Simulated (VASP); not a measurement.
# MgSe (P6_3mc) in VASP: single point with PBE

Aim: the single point of MgSe with PBE.

Program: VASP 6.6.1. These are calculated values, not measurements. Logs are shortened: lines on timing, memory, paths and dates and some standing lists are left out, and cuts for length are marked.

**1. The cell of the first run**

Symmetry: P6_3mc, No. 186, hexagonal system. The conventional cell has a = 4.221 Å, b = 4.221 Å, c = 6.817 Å, α = 90.00°, β = 90.00°, γ = 120.00°. Mg (site symmetry 3m) has 4 Se at 2.57 to 2.58 Å within 3.4 Å. Se (site symmetry 3m) has 4 Mg at 2.57 to 2.58 Å within 3.4 Å.

**2. Single point, PBE**

INCAR reads:

```
ALGO = Normal
EDIFF = 1E-6
ENCUT = 600
GGA = PE
GGA_COMPAT = False
ISIF = 2
ISMEAR = 0
LASPH = True
LCHARG = True
LELF = True
LREAL = False
LVHAR = True
LWAVE = False
NBANDS = 16
NELM = 120
PREC = Accurate
SIGMA = 0.05
```

KPOINTS reads:

```
k-points
0
Gamma
  12 12 6
```

POSCAR reads:

```
MgSe
1.0
    4.2214672100      0.0000000000      0.0000000000
   -2.1107336100      3.6558978500      0.0000000000
    0.0000000000      0.0000000000      6.8167178300
Mg Se
2 2
Direct
    0.6666666700      0.3333333300      0.4983122400
    0.3333333300      0.6666666700      0.9983122400
    0.6666666700      0.3333333300      0.8766877600
    0.3333333300      0.6666666700      0.3766877600
```

Potentials or basis: VASP PAW PBE potentials, release 64 (Mg, Se).

Command:

```bash
$ cat potpaw_PBE.64/Mg/POTCAR potpaw_PBE.64/Se/POTCAR > POTCAR
$ mpirun -np 1 vasp_std > vasp.out
```

OUTCAR:

```text
EDIFF = 1E-6
   ENCUT = 600
   GGA = PE
   ISIF = 2
   ISMEAR = 0
   LASPH = True
   LREAL = False
   NELM = 120
   PREC = Accurate

 ion  position               nearest neighbor table
   1  0.667  0.333  0.498-   4 2.57   4 2.57   4 2.57   3 2.58
   2  0.333  0.667  0.998-   3 2.57   3 2.57   3 2.57   4 2.58
   3  0.667  0.333  0.877-   2 2.57   2 2.57   2 2.57   1 2.58
   4  0.333  0.667  0.377-   1 2.57   1 2.57   1 2.57   2 2.58

  LATTYP: Found a hexagonal cell.
 ALAT       =     4.2214672100
 C/A-ratio  =     1.6147745537

  Lattice vectors:

 A1 = (   4.2214672100,   0.0000000000,   0.0000000000)
 A2 = (  -2.1107336100,   3.6558978500,   0.0000000000)
 A3 = (   0.0000000000,   0.0000000000,   6.8167178300)

Analysis of symmetry for initial positions (statically):
=====================================================================
 Subroutine PRICEL returns:
 Original cell was already a primitive cell.

 Routine SETGRP: Setting up the symmetry group for a
 hexagonal supercell.

 Subroutine GETGRP returns: Found 12 space group operations
 (whereof  6 operations were pure point group operations)
 out of a pool of 24 trial point group operations.

The static configuration has the point symmetry C_3v.
 The point group associated with its full space group is C_6v.

Analysis of symmetry for dynamics (positions and initial velocities):
=====================================================================
 Subroutine PRICEL returns:
 Original cell was already a primitive cell.

 Routine SETGRP: Setting up the symmetry group for a
 hexagonal supercell.

 Subroutine GETGRP returns: Found 12 space group operations
 (whereof  6 operations were pure point group operations)
 out of a pool of 24 trial point group operations.

The dynamic configuration has the point symmetry C_3v.
 The point group associated with its full space group is C_6v.

 Subroutine INISYM returns: Found 12 space group operations
 (whereof  6 operations are pure point group operations),
 and found     1 'primitive' translations

----------------------------------------------------------------------------------------

                                     Primitive cell

  volume of cell :     105.2041

  direct lattice vectors                    reciprocal lattice vectors
     4.221467210  0.000000000  0.000000000     0.236884465  0.136765310  0.000000000
    -2.110733610  3.655897850  0.000000000     0.000000000  0.273530618  0.000000000
     0.000000000  0.000000000  6.816717830     0.000000000  0.000000000  0.146698165

  length of vectors
     4.221467210  4.221467217  6.816717830     0.273530619  0.273530618  0.146698165

  position of ions in fractional coordinates (direct lattice)
     0.666666670  0.333333330  0.498312240
     0.333333330  0.666666670  0.998312240
     0.666666670  0.333333330  0.876687760
     0.333333330  0.666666670  0.376687760

  ion indices of the primitive-cell ions
   primitive index   ion index
                 1           1
                 2           2
                 3           3
                 4           4

----------------------------------------------------------------------------------------

 KPOINTS: k-points

Automatic generation of k-mesh.
 Grid dimensions read from file:
 generate k-points for:   12   12    6

 Generating k-lattice:

  Cartesian coordinates                     Fractional coordinates (reciprocal lattice)
     0.019740372  0.011397109  0.000000000     0.083333333  0.000000000  0.000000000
     0.000000000  0.022794218  0.000000000     0.000000000  0.083333333  0.000000000
     0.000000000  0.000000000  0.024449694     0.000000000  0.000000000  0.166666667

  Length of vectors
     0.022794218  0.022794218  0.024449694

  Shift w.r.t. Gamma in fractional coordinates (k-lattice)
     0.000000000  0.000000000  0.000000000

 Subroutine IBZKPT returns following result:
 ===========================================

 Found     76 irreducible k-points:

 Following reciprocal coordinates:
            Coordinates               Weight
  0.000000  0.000000  0.000000      1.000000
  0.083333  0.000000  0.000000      6.000000
  0.166667  0.000000  0.000000      6.000000
  0.250000  0.000000  0.000000      6.000000
  0.333333  0.000000  0.000000      6.000000
  0.416667  0.000000  0.000000      6.000000
[... 16 lines left out ...]
  0.250000  0.000000  0.166667     12.000000
  0.333333  0.000000  0.166667     12.000000
 [... further k-points ...]
   k-points           NKPTS =     76   k-points in BZ     NKDIM =     76   number of bands    NBANDS=     16
   number of dos      NEDOS =    301   number of ions     NIONS =      4
   total plane-waves  NPLWV =  69984
   dimension x,y,z NGX =    36 NGY =   36 NGZ =   54
   dimension x,y,z NGXF=    72 NGYF=   72 NGZF=  108
   ions per type =               2   2
   NGX,Y,Z   is equivalent  to a cutoff of  14.18, 14.18, 13.17 a.u.
   NGXF,Y,Z  is equivalent  to a cutoff of  28.35, 28.35, 26.34 a.u.
 SYSTEM =  unknown system
   PREC   = accura    normal or accurate (medium, high low for compatibility)
   ISTART =      0    job   : 0-new  1-cont  2-samecut
   ICHARG =      2    charge: 1-file 2-atom 10-const
   ISPIN  =      1    spin polarized calculation?
   LNONCOLLINEAR =      F non collinear calculations
   LSORBIT =      F    spin-orbit coupling
   LASPH  =      T    aspherical Exc in radial PAW
   ENCUT  =  600.0 eV  44.10 Ry    6.64 a.u.   8.43  8.43 13.61*2*pi/ulx,y,z
   NELM   =    120;   NELMIN=  2; NELMDL= -5     # of ELM steps
   EDIFF  = 0.1E-05   stopping-criterion for ELM
   LREAL  =      F    real-space projection
   EDIFFG = 0.1E-04   stopping-criterion for IOM
   NSW    =      0    number of steps for IOM
   IBRION =     -1    ionic relax: 0-MD 1-quasi-New 2-CG
   NFREE  =      0    steps in history (QN), initial steepest desc. (CG)
   ISIF   =      2    stress and relaxation
   ISYM   =      2    0-nonsym 1-usesym 2-fastsym
   POTIM  = 0.5000    time-step for ionic-motion
   TEBEG  =    0.0;   TEEND  =   0.0 temperature during run
   PSTRESS=    0.0 pullay stress
   NELECT =      16.0000    total number of electrons
   NUPDOWN=      -1.0000    fix difference up-down
   EMIN   =  10.00;   EMAX   =-10.00  energy-range for DOS
   EFERMI =   0.00;   METHOD = LEGACY
   ISMEAR =     0;   SIGMA  =   0.05  broadening in eV -4-tet -1-fermi 0-gaus
   EFERMI_NEDOS =   21; number of points for ismear=-14 and -15
   IALGO  =     38    algorithm
   IMIX   =      4    mixing-type and parameters
     AMIX     =   0.40;   BMIX     =  1.00
     AMIX_MAG =   1.60;   BMIX_MAG =  1.00
  volume/ion in A,a.u.               =      26.30       177.49
  Fermi-wavevector in a.u.,A,eV,Ry     =   0.873851  1.651338 10.389613  0.763615
  Thomas-Fermi vector in A             =   1.993299
   LORBIT       =      0    0 simple, 1 ext, 2 COOP (PROOUT), +10 PAW based schemes
   GGA     = PE    functional components
   LHFCALC =     F    Hartree Fock is set to
   AEXX    =    0.0000 exact exchange contribution
   IVDW    =     0    specifies the selected vdW correction
   LEPSILON=     F    determine dielectric tensor
   LRPA    =     F    only Hartree local field effects (RPA)
 non-spin polarized calculation
 Gauss-broadening in eV      SIGMA  =   0.05
  energy-cutoff  :      600.00
  volume of cell :      105.20
 maximum number of plane-waves:      3556
 NGX is ok and might be reduce to    36
   NGX = 17   NGY = 17   NGZ = 27

 number of electron      15.9999999 magnetization

 Free energy of the ion-electron system (eV)
  ---------------------------------------------------
  ext. energy  EPLUGINS =         0.00000000
  ---------------------------------------------------
  free energy    TOTEN  =       -15.05269172 eV

  energy without entropy =      -15.05269172  energy(sigma->0) =      -15.05269172

 E-fermi :   0.9689     XC(G=0):  -8.1720

 val. band max:        0.7267097563   @ k =   0.0000   0.0000   0.0000
 cond. band min:       3.3855976373   @ k =   0.0000   0.0000   0.0000
 fundamental gap:      2.6588878810
 Fermi energy:         0.9688808569

 k-point     1 :       0.0000    0.0000    0.0000
  band No.  band energies     occupation
      1     -10.9416      2.00000
      2     -10.3624      2.00000
      3      -2.5245      2.00000
      4       0.2268      2.00000
      5       0.2268      2.00000
      6       0.6660      2.00000
[... 8 lines left out ...]
     15       8.5452      0.00000
     16       9.4637      0.00000

 k-point     2 :       0.0833    0.0000    0.0000
  band No.  band energies     occupation
      1     -10.9126      2.00000
      2     -10.3474      2.00000
      3      -2.4732      2.00000
      4      -0.0204      2.00000
      5       0.1633      2.00000
      6       0.3645      2.00000
[... 8 lines left out ...]
     15       8.7009      0.00000
     16       8.9428      0.00000

 k-point     3 :       0.1667    0.0000    0.0000
  band No.  band energies     occupation
      1     -10.8302      2.00000
      2     -10.3074      2.00000
      3      -2.3243      2.00000
      4      -0.5950      2.00000
      5      -0.2335      2.00000
      6       0.0083      2.00000
[... 8 lines left out ...]
     15       8.5510      0.00000
     16       8.9260      0.00000

 k-point     4 :       0.2500    0.0000    0.0000
  band No.  band energies     occupation
      1     -10.7079      2.00000
      2     -10.2562      2.00000
      3      -2.1001      2.00000
      4      -1.2210      2.00000
      5      -0.8322      2.00000
      6      -0.1745      2.00000
[... 8 lines left out ...]
     15       8.7812      0.00000
     16       9.3331      0.00000
[... 324 lines left out ...]
 k-point    22 :       0.1667    0.0000    0.1667
  band No.  band energies     occupation
      1     -10.7987      2.00000
      2     -10.3466      2.00000
      3      -2.2077      2.00000
      4      -0.5706      2.00000
      5      -0.3737      2.00000
      6       0.0425      2.00000
[... 8 lines left out ...]
     15       8.9069      0.00000
     16       8.9256      0.00000

 k-point    23 :       0.2500    0.0000    0.1667
  band No.  band energies     occupation
      1     -10.6801      2.00000
      2     -10.2893      2.00000
      3      -2.0599      2.00000
      4      -1.1676      2.00000
      5      -0.8940      2.00000
      6      -0.1362      2.00000
[... 8 lines left out ...]
     15       9.0441      0.00000
     16       9.3939      0.00000

 k-point    24 :       0.3333    0.0000    0.1667
  band No.  band energies     occupation
      1     -10.5463      2.00000
      2     -10.2390      2.00000
      3      -2.0734      2.00000
      4      -1.5852      2.00000
      5      -1.1877      2.00000
      6      -0.2944      2.00000
[... 8 lines left out ...]
     15       9.1251      0.00000
     16      10.0288      0.00000

 [... further k-points ...]

------------------------ aborting loop because EDIFF is reached ----------------------------------------

  FORCE on cell =-STRESS in cart. coord.  units (eV):
  Direction    XX          YY          ZZ          XY          YZ          ZX
  --------------------------------------------------------------------------------------
  -------------------------------------------------------------------------------------
  Total        0.7170500      0.7170500      0.7046609     -0.0000000      0.0000000      0.0000000
  in kB       10.9201159     10.9201159     10.7314387     -0.0000000      0.0000000      0.0000000
  external PRESSURE =      10.8572235 kB  Pullay stress =       0.0000000 kB

 VOLUME and BASIS-vectors are now :
 -----------------------------------------------------------------------------
  energy-cutoff  :      600.00
  volume of cell :      105.20
      direct lattice vectors                 reciprocal lattice vectors
     4.221467210  0.000000000  0.000000000     0.236884465  0.136765310  0.000000000
    -2.110733610  3.655897850  0.000000000     0.000000000  0.273530618  0.000000000
     0.000000000  0.000000000  6.816717830     0.000000000  0.000000000  0.146698165

 POSITION                                       TOTAL-FORCE (eV/Angst)
 -----------------------------------------------------------------------------------
      2.11073      1.21863      3.39685        -0.000000     -0.000000     -0.010229
     -0.00000      2.43727      6.80521        -0.000000      0.000000     -0.010229
      2.11073      1.21863      5.97613         0.000000      0.000000      0.010229
     -0.00000      2.43727      2.56777         0.000000     -0.000000      0.010229
 -----------------------------------------------------------------------------------
    total drift:                               -0.000008      0.000004     -0.000328

  FREE ENERGIE OF THE ION-ELECTRON SYSTEM (eV)
  ---------------------------------------------------
  free  energy   TOTEN  =       -15.0526917165 eV

  energy  without entropy=      -15.0526917165  energy(sigma->0) =      -15.05269172
```

Wall time 3.9 min (1 thread of Intel Xeon 8259CL, shared host); peak memory 0.34 GiB.

Results:

```
Free energy            : -15.0527 eV
Pressure               : 1.1 GPa
Largest force          : 0.010 eV/Å
Band gap on the k mesh : 2.66 eV, direct
```

Forces in eV/Å, atoms in the order of the input:
```
Mg   0.000  0.000 -0.010
Mg   0.000  0.000 -0.010
Se   0.000  0.000  0.010
Se   0.000  0.000  0.010
```

Levels at points of the mesh, in eV from the valence-band top:
```tsv
k point	band 6	band 7	band 8	band 9	band 10	band 11
(0.00, 0.00, 0.00)	-0.06	-0.06	0.00	2.66	3.92	6.80
(0.50, 0.00, 0.00)	-1.21	-0.95	-0.43	4.18	4.68	5.16
(0.00, 0.00, 0.50)	-0.29	-0.29	-0.29	4.18	4.18	6.98
(0.50, 0.00, 0.50)	-0.86	-0.84	-0.84	4.06	4.06	5.58
```
